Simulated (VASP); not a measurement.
# Be3TeSe2 (Cmmm) in VASP: relaxation of cell and atoms with PBE

Aim: the relaxation of cell and atoms of Be3TeSe2 with PBE.

Everything below comes from runs of VASP 6.6.1. Logs are shortened: lines on timing, memory, paths and dates and some standing lists are left out, and cuts for length are marked.

## 1. The cell of the first run

It takes space group Cmmm (No. 65, orthorhombic). Conventional cell: a = 5.371 Å, b = 9.037 Å, c = 4.237 Å, α = 90.00°, β = 90.00°, γ = 90.00°. Within 3.4 Å of Be (site symmetry m2m) lie 5 Be at 2.58 to 3.12 Å and 4 Se at 2.63 Å and 3 Te at 3.05 to 3.06 Å. Be (site symmetry mmm) has 4 Be at 2.58 Å and 4 Se at 2.63 Å and 4 Te at 3.42 Å within 3.5 Å. Te (site symmetry mmm) has 10 Be at 3.05 to 3.42 Å and 8 Se at 3.38 Å within 4.0 Å. Se (site symmetry 2/m) has 6 Be at 2.63 Å and 2 Se at 2.69 Å and 4 Te at 3.38 Å within 3.5 Å.

The cell was generated, and may not be a known phase.

## 2. Relaxation of cell and atoms, PBE

Input file INCAR:

```
ALGO = Normal
EDIFF = 1E-7
EDIFFG = -0.08
ENCUT = 600
GGA = PE
GGA_COMPAT = F
IBRION = 2
ISIF = 3
ISMEAR = 0
LASPH = T
LCHARG = F
LREAL = F
LWAVE = F
NELM = 120
NELMIN = 4
NSW = 36
PREC = Accurate
SIGMA = 0.15
```

Input file KPOINTS:

```
k-points
0
Gamma
  3 3 3
```

Input file POSCAR:

```
Be3TeSe2
1.0
    2.6853544100     -4.5183215100      0.0000000000
    2.6853544100      4.5183215100      0.0000000000
    0.0000000000      0.0000000000      4.2366443400
Be Te Se
3 1 2
Direct
    0.1624045400      0.8375954600      0.0000000000
    0.8375954600      0.1624045400      0.0000000000
    0.0000000000      0.0000000000      0.5000000000
    0.5000000000      0.5000000000      0.0000000000
    0.0000000000      0.5000000000      0.5000000000
    0.5000000000      0.0000000000      0.5000000000
```

Potentials or basis: VASP PAW PBE potentials, release 64 (Be, Te, Se).

Started as:

```
$ cat potpaw_PBE.64/Be/POTCAR potpaw_PBE.64/Te/POTCAR potpaw_PBE.64/Se/POTCAR > POTCAR
$ mpirun -np 1 vasp_std > vasp.out
```

OUTCAR:

```text
EDIFF = 1E-7
   EDIFFG = -0.08
   ENCUT = 600
   GGA = PE
   IBRION = 2
   ISIF = 3
   ISMEAR = 0
   LASPH = T
   LREAL = F
   NELM = 120
   NELMIN = 4
   NSW = 36
   PREC = Accurate

 ion  position               nearest neighbor table
   1  0.162  0.838  0.000-
   2  0.838  0.162  0.000-
   3  0.000  0.000  0.500-
   4  0.500  0.500  0.000-
   5  0.000  0.500  0.500-   6 2.69   6 2.69
   6  0.500  0.000  0.500-   5 2.69   5 2.69

  LATTYP: Found a base centered orthorhombic cell.
 ALAT       =     5.3707088200
 B/A-ratio  =     1.6825792131
 C/A-ratio  =     0.7888426802

  Lattice vectors:

 A1 = (   2.6853544100,  -4.5183215100,   0.0000000000)
 A2 = (   2.6853544100,   4.5183215100,   0.0000000000)
 A3 = (   0.0000000000,   0.0000000000,   4.2366443400)

Analysis of symmetry for initial positions (statically):
=====================================================================
 Subroutine PRICEL returns:
 Original cell was already a primitive cell.

 Routine SETGRP: Setting up the symmetry group for a
 base centered orthorhombic supercell.

 Subroutine GETGRP returns: Found  8 space group operations
 (whereof  8 operations were pure point group operations)
 out of a pool of  8 trial point group operations.

The static configuration has the point symmetry D_2h.

Analysis of symmetry for dynamics (positions and initial velocities):
=====================================================================
 Subroutine PRICEL returns:
 Original cell was already a primitive cell.

 Routine SETGRP: Setting up the symmetry group for a
 base centered orthorhombic supercell.

 Subroutine GETGRP returns: Found  8 space group operations
 (whereof  8 operations were pure point group operations)
 out of a pool of  8 trial point group operations.

The dynamic configuration has the point symmetry D_2h.

 Subroutine INISYM returns: Found  8 space group operations
 (whereof  8 operations are pure point group operations),
 and found     1 'primitive' translations

----------------------------------------------------------------------------------------

                                     Primitive cell

  volume of cell :     102.8089

  direct lattice vectors                    reciprocal lattice vectors
     2.685354410 -4.518321510  0.000000000     0.186195162 -0.110660563  0.000000000
     2.685354410  4.518321510  0.000000000     0.186195162  0.110660563  0.000000000
     0.000000000  0.000000000  4.236644340     0.000000000  0.000000000  0.236035862

  length of vectors
     5.256078155  5.256078155  4.236644340     0.216597319  0.216597319  0.236035862

  position of ions in fractional coordinates (direct lattice)
     0.162404540  0.837595460  0.000000000
     0.837595460  0.162404540  0.000000000
     0.000000000  0.000000000  0.500000000
     0.500000000  0.500000000  0.000000000
     0.000000000  0.500000000  0.500000000
     0.500000000  0.000000000  0.500000000

  ion indices of the primitive-cell ions
   primitive index   ion index
                 1           1
                 2           2
                 3           3
                 4           4
                 5           5
                 6           6

----------------------------------------------------------------------------------------

 KPOINTS: k-points

Automatic generation of k-mesh.
 Grid dimensions read from file:
 generate k-points for:    3    3    3

 Generating k-lattice:

  Cartesian coordinates                     Fractional coordinates (reciprocal lattice)
     0.062065054 -0.036886854  0.000000000     0.333333333  0.000000000  0.000000000
     0.062065054  0.036886854  0.000000000     0.000000000  0.333333333  0.000000000
     0.000000000  0.000000000  0.078678621     0.000000000  0.000000000  0.333333333

  Length of vectors
     0.072199106  0.072199106  0.078678621

  Shift w.r.t. Gamma in fractional coordinates (k-lattice)
     0.000000000  0.000000000  0.000000000

 Subroutine IBZKPT returns following result:
 ===========================================

 Found      8 irreducible k-points:

 Following reciprocal coordinates:
            Coordinates               Weight
  0.000000  0.000000  0.000000      1.000000
  0.333333  0.000000  0.000000      4.000000
  0.333333  0.333333  0.000000      2.000000
 -0.333333  0.333333  0.000000      2.000000
  0.000000  0.000000  0.333333      2.000000
  0.333333  0.000000  0.333333      8.000000
  0.333333  0.333333  0.333333      4.000000
 -0.333333  0.333333  0.333333      4.000000
   k-points           NKPTS =      8   k-points in BZ     NKDIM =      8   number of bands    NBANDS=     16
   number of dos      NEDOS =    301   number of ions     NIONS =      6
   total plane-waves  NPLWV =  63504
   dimension x,y,z NGX =    42 NGY =   42 NGZ =   36
   dimension x,y,z NGXF=    84 NGYF=   84 NGZF=   72
   ions per type =               3   1   2
   NGX,Y,Z   is equivalent  to a cutoff of  13.28, 13.28, 14.13 a.u.
   NGXF,Y,Z  is equivalent  to a cutoff of  26.57, 26.57, 28.25 a.u.
 SYSTEM =  unknown system
   PREC   = accura    normal or accurate (medium, high low for compatibility)
   ISTART =      0    job   : 0-new  1-cont  2-samecut
   ICHARG =      2    charge: 1-file 2-atom 10-const
   ISPIN  =      1    spin polarized calculation?
   LNONCOLLINEAR =      F non collinear calculations
   LSORBIT =      F    spin-orbit coupling
   LASPH  =      T    aspherical Exc in radial PAW
   ENCUT  =  600.0 eV  44.10 Ry    6.64 a.u.  10.50 10.50  8.46*2*pi/ulx,y,z
   NELM   =    120;   NELMIN=  4; NELMDL= -5     # of ELM steps
   EDIFF  = 0.1E-06   stopping-criterion for ELM
   LREAL  =      F    real-space projection
   EDIFFG = -.8E-01   stopping-criterion for IOM
   NSW    =     36    number of steps for IOM
   IBRION =      2    ionic relax: 0-MD 1-quasi-New 2-CG
   NFREE  =      1    steps in history (QN), initial steepest desc. (CG)
   ISIF   =      3    stress and relaxation
   ISYM   =      2    0-nonsym 1-usesym 2-fastsym
   POTIM  = 0.5000    time-step for ionic-motion
   TEBEG  =    0.0;   TEEND  =   0.0 temperature during run
   PSTRESS=    0.0 pullay stress
   NELECT =      24.0000    total number of electrons
   NUPDOWN=      -1.0000    fix difference up-down
   EMIN   =  10.00;   EMAX   =-10.00  energy-range for DOS
   EFERMI =   0.00;   METHOD = LEGACY
   ISMEAR =     0;   SIGMA  =   0.15  broadening in eV -4-tet -1-fermi 0-gaus
   EFERMI_NEDOS =   21; number of points for ismear=-14 and -15
   IALGO  =     38    algorithm
   IMIX   =      4    mixing-type and parameters
     AMIX     =   0.40;   BMIX     =  1.00
     AMIX_MAG =   1.60;   BMIX_MAG =  1.00
  volume/ion in A,a.u.               =      17.13       115.63
  Fermi-wavevector in a.u.,A,eV,Ry     =   1.008018  1.904878 13.824886  1.016100
  Thomas-Fermi vector in A             =   2.140859
   LORBIT       =      0    0 simple, 1 ext, 2 COOP (PROOUT), +10 PAW based schemes
   GGA     = PE    functional components
   LHFCALC =     F    Hartree Fock is set to
   AEXX    =    0.0000 exact exchange contribution
   IVDW    =     0    specifies the selected vdW correction
   LEPSILON=     F    determine dielectric tensor
   LRPA    =     F    only Hartree local field effects (RPA)
 conjugate gradient relaxation of ions
 non-spin polarized calculation
 Gauss-broadening in eV      SIGMA  =   0.15
  energy-cutoff  :      600.00
  volume of cell :      102.81
 maximum number of plane-waves:      3449
 NGX is ok and might be reduce to    42
   NGX = 21   NGY = 21   NGZ = 17

--------------------------------------- Ionic step        1  -------------------------------------------

 number of electron      24.0000000 magnetization

 Free energy of the ion-electron system (eV)
  ---------------------------------------------------
  ext. energy  EPLUGINS =         0.00000000
  ---------------------------------------------------
  free energy    TOTEN  =       -17.09378233 eV

  energy without entropy =      -17.01625252  energy(sigma->0) =      -17.05501743

------------------------ aborting loop because EDIFF is reached ----------------------------------------

  FORCE on cell =-STRESS in cart. coord.  units (eV):
  Direction    XX          YY          ZZ          XY          YZ          ZX
  --------------------------------------------------------------------------------------
  -------------------------------------------------------------------------------------
  Total        6.6616670     -3.1169944     -3.0100111      0.0000000      0.0000000      0.0000000
  in kB      103.8156336    -48.5753406    -46.9081106      0.0000000      0.0000000      0.0000000
  external PRESSURE =       2.7773942 kB  Pullay stress =       0.0000000 kB
[... 101 lines left out ...]
  FREE ENERGIE OF THE ION-ELECTRON SYSTEM (eV)
  ---------------------------------------------------
  free  energy   TOTEN  =       -18.9492016878 eV

  energy  without entropy=      -18.9037839942  energy(sigma->0) =      -18.92649284

 E-fermi :   5.8128     XC(G=0):  -9.9898

 val. band max:        5.7703739775   @ k =   0.3333   0.3333   0.3333
 cond. band min:       5.9780892786   @ k =   0.3333   0.0000   0.3333
 fundamental gap:      0.2077153010
 Fermi energy:         5.8127563225

 k-point     1 :       0.0000    0.0000    0.0000
  band No.  band energies     occupation
      1      -8.8558      2.00000
      2      -7.0591      2.00000
      3      -4.5916      2.00000
      4      -1.1457      2.00000
      5       0.1853      2.00000
      6       1.3792      2.00000
[... 8 lines left out ...]
     15       8.4826      0.00000
     16       8.7768      0.00000
[... 116 lines left out ...]
  band No.  band energies     occupation
      1      -7.6595      2.00000
      2      -7.1221      2.00000
      3      -5.4782      2.00000
      4      -1.1395      2.00000
      5      -0.1455      2.00000
      6       0.7566      2.00000
[... 8 lines left out ...]
     15       8.6686      0.00000
     16       9.1625      0.00000

[... ionic steps 4 to 7 ...]

--------------------------------------- Ionic step        8  -------------------------------------------

 number of electron      24.0000002 magnetization

------------------------ aborting loop because EDIFF is reached ----------------------------------------

  FORCE on cell =-STRESS in cart. coord.  units (eV):
  Direction    XX          YY          ZZ          XY          YZ          ZX
  --------------------------------------------------------------------------------------
  -------------------------------------------------------------------------------------
  Total       -0.2068981      0.9250233      0.8420459      0.0000000      0.0000000      0.0000000
  in kB       -3.3176439     14.8328959     13.5023399      0.0000000      0.0000000      0.0000000
  external PRESSURE =       8.3391973 kB  Pullay stress =       0.0000000 kB
[... 65 lines left out ...]
  energy  without entropy=      -19.3445830197  energy(sigma->0) =      -19.35860192

--------------------------------------- Ionic step       10  -------------------------------------------

 number of electron      24.0000003 magnetization

 Free energy of the ion-electron system (eV)
  ---------------------------------------------------
  ext. energy  EPLUGINS =         0.00000000
  ---------------------------------------------------
  free energy    TOTEN  =       -19.38120952 eV

  energy without entropy =      -19.35121239  energy(sigma->0) =      -19.36621095

 E-fermi :   6.1091     XC(G=0): -10.0713

 val. band max:        6.0579795692   @ k =   0.0000   0.0000   0.3333
 cond. band min:       6.2978047156   @ k =   0.3333   0.0000   0.3333
 fundamental gap:      0.2398251464
 Fermi energy:         6.1091470849

 k-point     1 :       0.0000    0.0000    0.0000
  band No.  band energies     occupation
      1      -8.7850      2.00000
      2      -6.8099      2.00000
      3      -4.3438      2.00000
      4      -1.0339      2.00000
      5       0.3420      2.00000
      6       1.7876      2.00000
[... 8 lines left out ...]
     15       8.8815      0.00000
     16       8.9318      0.00000
[... 164 lines left out ...]
  FREE ENERGIE OF THE ION-ELECTRON SYSTEM (eV)
  ---------------------------------------------------
  free  energy   TOTEN  =       -19.3812095166 eV

  energy  without entropy=      -19.3512123924  energy(sigma->0) =      -19.36621095

 reached required accuracy - stopping structural energy minimisation
```

It took 100 s on 1 thread of Intel Xeon 6975P-C (Granite Rapids), shared host; peak memory 0.26 GiB.

What came out:

```
Free energy                           : -19.3812 eV
Relaxed volume                        : 16.86 Å³/atom
Relaxed cell                          : a = 5.106 Å, b = 5.106 Å, c = 3.882 Å, α = 90.00°, β = 90.00°, γ = 91.83°
Space group after relaxing (to 0.1 Å) : Cmmm (No. 65)
Energy gained by relaxing             : 381.2 meV/atom
Ionic steps                           : 10
Pressure after relaxing               : -0.2 GPa
Largest force after relaxing          : 0.012 eV/Å
Band gap on the k mesh                : zero (bands 12 and 13 overlap by 1.62 eV)
```

Forces in eV/Å, atoms in the order of the input:
```
Be   0.000  0.012  0.000
Be   0.000 -0.012  0.000
Be   0.000  0.000  0.000
Te   0.000  0.000  0.000
Se   0.000  0.000  0.000
Se   0.000  0.000  0.000
```

The path:
| step | energy change (eV) | largest force (eV/Å) | pressure (GPa) | volume (Å³) |
| --- | --- | --- | --- | --- |
| 1 | 0.0000 | 0.4356 | 0.28 | 102.81 |
| 2 | -0.6258 | 0.6255 | -2.15 | 103.05 |
| 3 | -1.8554 | 0.1210 | -1.60 | 101.45 |
| 4 | -0.0954 | 3.3721 | 15.93 | 89.68 |
| 5 | -2.1193 | 0.3412 | 1.45 | 99.06 |
| 6 | -2.2455 | 0.2584 | -1.30 | 103.30 |
| 7 | -2.2456 | 0.2632 | -1.20 | 103.11 |
| 8 | -2.2787 | 0.0746 | 0.83 | 99.92 |
| 9 | -2.2788 | 0.0819 | 0.72 | 100.07 |
| 10 | -2.2874 | 0.0122 | -0.23 | 101.15 |

Final structure:
```cif
data_structure
_symmetry_space_group_name_H-M 'P 1'
_symmetry_Int_Tables_number 1
_cell_length_a 5.1058
_cell_length_b 5.1058
_cell_length_c 3.8823
_cell_angle_alpha 90.000
_cell_angle_beta 90.000
_cell_angle_gamma 91.827
_cell_volume 101.15
loop_
_atom_site_label
_atom_site_type_symbol
_atom_site_fract_x
_atom_site_fract_y
_atom_site_fract_z
_atom_site_occupancy
Be1 Be 0.15878 0.84122 0.00000 1
Be2 Be 0.84122 0.15878 0.00000 1
Be3 Be 0.00000 0.00000 0.50000 1
Te1 Te 0.50000 0.50000 0.00000 1
Se1 Se 0.00000 0.50000 0.50000 1
Se2 Se 0.50000 0.00000 0.50000 1
```

Caveat: the k points lie up to 0.54 Å⁻¹ apart in the final cell, too coarse for converged energies and pressures of a metal; spin-orbit coupling is left out, which moves the levels of the heavy elements.

The gap in the log of VASP goes by the Fermi energy; the results here count the filled bands.